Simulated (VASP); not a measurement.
# Rh (Fm-3m) in VASP: relaxation of cell and atoms with PBEsol

Aim: the relaxation of cell and atoms of Rh with PBEsol.

Everything below comes from runs of VASP 6.6.1. Logs are shortened: lines on timing, memory, paths and dates and some standing lists are left out, and cuts for length are marked.

### 1 The cell of the first run

The structure is cubic, space group Fm-3m (No. 225). Conventional cell: a = 3.796 Å, b = 3.796 Å, c = 3.796 Å, α = 90.00°, β = 90.00°, γ = 90.00°. Within 3.5 Å of Rh (site symmetry m-3m) lie 12 Rh at 2.68 Å.

### 2 Relaxation of cell and atoms, PBEsol

The input, INCAR:

```
SYSTEM = Rh
PREC = Accurate ; ENCUT = 500
EDIFF = 1E-7 ; ISMEAR = 0
SIGMA = 0.1 ; LREAL = .FALSE.
LASPH = .TRUE. ; NELM = 120
ALGO = Normal ; ISIF = 3
LWAVE = .FALSE. ; LCHARG = .FALSE.
GGA = PS ; IBRION = 2
NSW = 60 ; EDIFFG = -0.02
GGA_COMPAT = .FALSE. ; NELMIN = 4
```

The input, KPOINTS:

```
Automatic mesh
0
G
  8 8 8
  0 0 0
```

The input, POSCAR:

```
Rh
1.0
    0.0000000000      1.8978500000      1.8978500000
    1.8978500000      0.0000000000      1.8978500000
    1.8978500000      1.8978500000      0.0000000000
Rh
1
Direct
    0.0000000000      0.0000000000      0.0000000000
```

Potentials or basis: VASP PAW PBE potentials, release 64 (Rh_pv).

Command:

```bash
cat potpaw_PBE.64/Rh_pv/POTCAR > POTCAR
mpirun -np 1 vasp_std > vasp.out
```

OUTCAR:

```text
SYSTEM = Rh
   PREC = Accurate
   ENCUT = 500
   EDIFF = 1E-7
   ISMEAR = 0
   LREAL = .FALSE.
   LASPH = .TRUE.
   NELM = 120
   ISIF = 3
   GGA = PS
   IBRION = 2
   NSW = 60
   EDIFFG = -0.02
   NELMIN = 4

 ion  position               nearest neighbor table
   1  0.000  0.000  0.000-

  LATTYP: Found a face centered cubic cell.
 ALAT       =     3.7957000000

  Lattice vectors:

 A1 = (   0.0000000000,   1.8978500000,   1.8978500000)
 A2 = (   1.8978500000,   0.0000000000,   1.8978500000)
 A3 = (   1.8978500000,   1.8978500000,   0.0000000000)

Analysis of symmetry for initial positions (statically):
=====================================================================
 Subroutine PRICEL returns:
 Original cell was already a primitive cell.

 Routine SETGRP: Setting up the symmetry group for a
 face centered cubic supercell.

 Subroutine GETGRP returns: Found 48 space group operations
 (whereof 48 operations were pure point group operations)
 out of a pool of 48 trial point group operations.

The static configuration has the point symmetry O_h .

Analysis of symmetry for dynamics (positions and initial velocities):
=====================================================================
 Subroutine PRICEL returns:
 Original cell was already a primitive cell.

 Routine SETGRP: Setting up the symmetry group for a
 face centered cubic supercell.

 Subroutine GETGRP returns: Found 48 space group operations
 (whereof 48 operations were pure point group operations)
 out of a pool of 48 trial point group operations.

The dynamic configuration has the point symmetry O_h .

 Subroutine INISYM returns: Found 48 space group operations
 (whereof 48 operations are pure point group operations),
 and found     1 'primitive' translations

----------------------------------------------------------------------------------------

                                     Primitive cell

  volume of cell :      13.6715

  direct lattice vectors                    reciprocal lattice vectors
     0.000000000  1.897850000  1.897850000    -0.263456016  0.263456016  0.263456016
     1.897850000  0.000000000  1.897850000     0.263456016 -0.263456016  0.263456016
     1.897850000  1.897850000  0.000000000     0.263456016  0.263456016 -0.263456016

  length of vectors
     2.683965209  2.683965209  2.683965209     0.456319205  0.456319205  0.456319205

  position of ions in fractional coordinates (direct lattice)
     0.000000000  0.000000000  0.000000000

  ion indices of the primitive-cell ions
   primitive index   ion index
                 1           1

----------------------------------------------------------------------------------------

 KPOINTS: Automatic mesh

Automatic generation of k-mesh.
 Grid dimensions read from file:
 generate k-points for:    8    8    8

 Generating k-lattice:

  Cartesian coordinates                     Fractional coordinates (reciprocal lattice)
    -0.032932002  0.032932002  0.032932002     0.125000000  0.000000000  0.000000000
     0.032932002 -0.032932002  0.032932002     0.000000000  0.125000000  0.000000000
     0.032932002  0.032932002 -0.032932002     0.000000000  0.000000000  0.125000000

  Length of vectors
     0.057039901  0.057039901  0.057039901

  Shift w.r.t. Gamma in fractional coordinates (k-lattice)
     0.000000000  0.000000000  0.000000000

 Subroutine IBZKPT returns following result:
 ===========================================

 Found     29 irreducible k-points:

 Following reciprocal coordinates:
            Coordinates               Weight
  0.000000  0.000000  0.000000      1.000000
  0.125000  0.000000  0.000000      8.000000
  0.250000  0.000000  0.000000      8.000000
  0.375000  0.000000  0.000000      8.000000
  0.500000  0.000000  0.000000      4.000000
  0.125000  0.125000  0.000000      6.000000
[... 16 lines left out ...]
  0.500000  0.250000  0.125000     48.000000
 -0.375000  0.250000  0.125000     24.000000
 [... further k-points ...]
   k-points           NKPTS =     29   k-points in BZ     NKDIM =     29   number of bands    NBANDS=     11
   number of dos      NEDOS =    301   number of ions     NIONS =      1
   total plane-waves  NPLWV =   8000
   dimension x,y,z NGX =    20 NGY =   20 NGZ =   20
   dimension x,y,z NGXF=    40 NGYF=   40 NGZF=   40
   ions per type =               1
   NGX,Y,Z   is equivalent  to a cutoff of  12.39, 12.39, 12.39 a.u.
   NGXF,Y,Z  is equivalent  to a cutoff of  24.78, 24.78, 24.78 a.u.
 SYSTEM =  Rh
   PREC   = accura    normal or accurate (medium, high low for compatibility)
   ISTART =      0    job   : 0-new  1-cont  2-samecut
   ICHARG =      2    charge: 1-file 2-atom 10-const
   ISPIN  =      1    spin polarized calculation?
   LNONCOLLINEAR =      F non collinear calculations
   LSORBIT =      F    spin-orbit coupling
   LASPH  =      T    aspherical Exc in radial PAW
   ENCUT  =  500.0 eV  36.75 Ry    6.06 a.u.   4.89  4.89  4.89*2*pi/ulx,y,z
   NELM   =    120;   NELMIN=  4; NELMDL= -5     # of ELM steps
   EDIFF  = 0.1E-06   stopping-criterion for ELM
   LREAL  =      F    real-space projection
   EDIFFG = -.2E-01   stopping-criterion for IOM
   NSW    =     60    number of steps for IOM
   IBRION =      2    ionic relax: 0-MD 1-quasi-New 2-CG
   NFREE  =      1    steps in history (QN), initial steepest desc. (CG)
   ISIF   =      3    stress and relaxation
   ISYM   =      2    0-nonsym 1-usesym 2-fastsym
   POTIM  = 0.5000    time-step for ionic-motion
   TEBEG  =    0.0;   TEEND  =   0.0 temperature during run
   PSTRESS=    0.0 pullay stress
   NELECT =      15.0000    total number of electrons
   NUPDOWN=      -1.0000    fix difference up-down
   EMIN   =  10.00;   EMAX   =-10.00  energy-range for DOS
   EFERMI =   0.00;   METHOD = LEGACY
   ISMEAR =     0;   SIGMA  =   0.10  broadening in eV -4-tet -1-fermi 0-gaus
   EFERMI_NEDOS =   21; number of points for ismear=-14 and -15
   IALGO  =     38    algorithm
   IMIX   =      4    mixing-type and parameters
     AMIX     =   0.40;   BMIX     =  1.00
     AMIX_MAG =   1.60;   BMIX_MAG =  1.00
  volume/ion in A,a.u.               =      13.67        92.26
  Fermi-wavevector in a.u.,A,eV,Ry     =   1.688496  3.190795 38.790465  2.851019
  Thomas-Fermi vector in A             =   2.770792
   LORBIT       =      0    0 simple, 1 ext, 2 COOP (PROOUT), +10 PAW based schemes
   GGA     = PS    functional components
   LHFCALC =     F    Hartree Fock is set to
   AEXX    =    0.0000 exact exchange contribution
   IVDW    =     0    specifies the selected vdW correction
   LEPSILON=     F    determine dielectric tensor
   LRPA    =     F    only Hartree local field effects (RPA)
 conjugate gradient relaxation of ions
 non-spin polarized calculation
 Gauss-broadening in eV      SIGMA  =   0.10
  energy-cutoff  :      500.00
  volume of cell :       13.67
 maximum number of plane-waves:       360
   NGX =  9   NGY =  9   NGZ =  9

--------------------------------------- Ionic step        1  -------------------------------------------

 number of electron      15.0000007 magnetization

 Free energy of the ion-electron system (eV)
  ---------------------------------------------------
  ext. energy  EPLUGINS =         0.00000000
  ---------------------------------------------------
  free energy    TOTEN  =        -8.10503440 eV

  energy without entropy =       -8.09518082  energy(sigma->0) =       -8.10010761

------------------------ aborting loop because EDIFF is reached ----------------------------------------

  FORCE on cell =-STRESS in cart. coord.  units (eV):
  Direction    XX          YY          ZZ          XY          YZ          ZX
  --------------------------------------------------------------------------------------
  -------------------------------------------------------------------------------------
  Total       -0.2279807     -0.2279807     -0.2279807      0.0000000      0.0000000      0.0000000
  in kB      -26.7173238    -26.7173238    -26.7173238      0.0000000      0.0000000      0.0000000
  external PRESSURE =     -26.7173238 kB  Pullay stress =       0.0000000 kB
[... 55 lines left out ...]
  energy  without entropy=       -8.0899066448  energy(sigma->0) =       -8.09444994

--------------------------------------- Ionic step        3  -------------------------------------------

 number of electron      15.0000007 magnetization

 Free energy of the ion-electron system (eV)
  ---------------------------------------------------
  ext. energy  EPLUGINS =         0.00000000
  ---------------------------------------------------
  free energy    TOTEN  =        -8.10611812 eV

  energy without entropy =       -8.09648177  energy(sigma->0) =       -8.10129994

 E-fermi :  12.0710     XC(G=0): -14.3101

 val. band max:       12.0438504370   @ k =  -0.3750   0.2500   0.0000
 cond. band min:      12.1434518959   @ k =   0.3750   0.0000   0.0000
 fundamental gap:      0.0996014589
 Fermi energy:        12.0709558134

 k-point     1 :       0.0000    0.0000    0.0000
  band No.  band energies     occupation
      1     -34.2910      2.00000
      2     -34.2910      2.00000
      3     -34.2910      2.00000
      4       3.8660      2.00000
      5       8.8817      2.00000
      6       8.8817      2.00000
      7       8.8817      2.00000
      8      11.0580      2.00000
      9      11.0580      2.00000
     10      27.9429      0.00000
     11      32.4298      0.00000
[... 309 lines left out ...]
 k-point    24 :      -0.3750    0.2500    0.1250
  band No.  band energies     occupation
      1     -34.9627      2.00000
      2     -34.6022      2.00000
      3     -34.4635      2.00000
      4       6.8987      2.00000
      5       7.7871      2.00000
      6       9.2986      2.00000
      7       9.9955      2.00000
      8      12.4498      0.00000
      9      17.4930      0.00000
     10      20.5593      0.00000
     11      28.1717      0.00000

 [... further k-points ...]

------------------------ aborting loop because EDIFF is reached ----------------------------------------

  FORCE on cell =-STRESS in cart. coord.  units (eV):
  Direction    XX          YY          ZZ          XY          YZ          ZX
  --------------------------------------------------------------------------------------
  -------------------------------------------------------------------------------------
  Total       -0.0017226     -0.0017226     -0.0017226      0.0000000      0.0000000      0.0000000
  in kB       -0.2037746     -0.2037746     -0.2037746      0.0000000      0.0000000      0.0000000
  external PRESSURE =      -0.2037746 kB  Pullay stress =       0.0000000 kB
[... 16 lines left out ...]
  FREE ENERGIE OF THE ION-ELECTRON SYSTEM (eV)
  ---------------------------------------------------
  free  energy   TOTEN  =        -8.1061181170 eV

  energy  without entropy=       -8.0964817719  energy(sigma->0) =       -8.10129994

 reached required accuracy - stopping structural energy minimisation
```

It took 20 s on 1 thread of Intel Xeon 8481C, shared host; peak memory 0.13 GiB.

Results:

```
Free energy                           : -8.1061 eV
Relaxed volume                        : 13.54 Å³/atom
Relaxed cell                          : a = 2.676 Å, b = 2.676 Å, c = 2.676 Å, α = 60.00°, β = 60.00°, γ = 60.00°
Space group after relaxing (to 0.1 Å) : Fm-3m (No. 225)
Energy gained by relaxing             : 1.1 meV/atom
Ionic steps                           : 3
Pressure after relaxing               : 0.0 GPa
Band gap on the k mesh                : zero (an odd number of electrons rules out a gap without spin polarisation)
```

Step by step:
| step | energy change (eV) | largest force (eV/Å) | pressure (GPa) | volume (Å³) |
| --- | --- | --- | --- | --- |
| 1 | 0.0000 | 0.0000 | -2.67 | 13.67 |
| 2 | 0.0060 | 0.0000 | 7.37 | 13.23 |
| 3 | -0.0011 | 0.0000 | -0.02 | 13.54 |

Final structure:
```
Rh
1.0
     0.00000    1.89195    1.89195
     1.89195    0.00000    1.89195
     1.89195    1.89195    0.00000
Rh
1
Cartesian
  0.0000 0.0000 0.0000
```

Levels at points of the mesh, in eV from the Fermi level:
```
           k point  band 4  band 5  band 6  band 7  band 8  band 9  band 10  band 11
(0.00, 0.00, 0.00)   -8.20   -3.19   -3.19   -3.19   -1.01   -1.01    15.87    20.36
(0.50, 0.00, 0.00)   -6.32   -3.26   -3.26    0.58    0.58    0.60     8.72    15.39
(0.50, 0.50, 0.00)   -6.51   -6.14    0.57    1.01    1.01    3.16    12.40    13.28
```

Caveat: the PAW data sets were made with another functional, which shifts forces and pressure a little.

The gap in the log of VASP goes by the Fermi energy; the results here count the filled bands.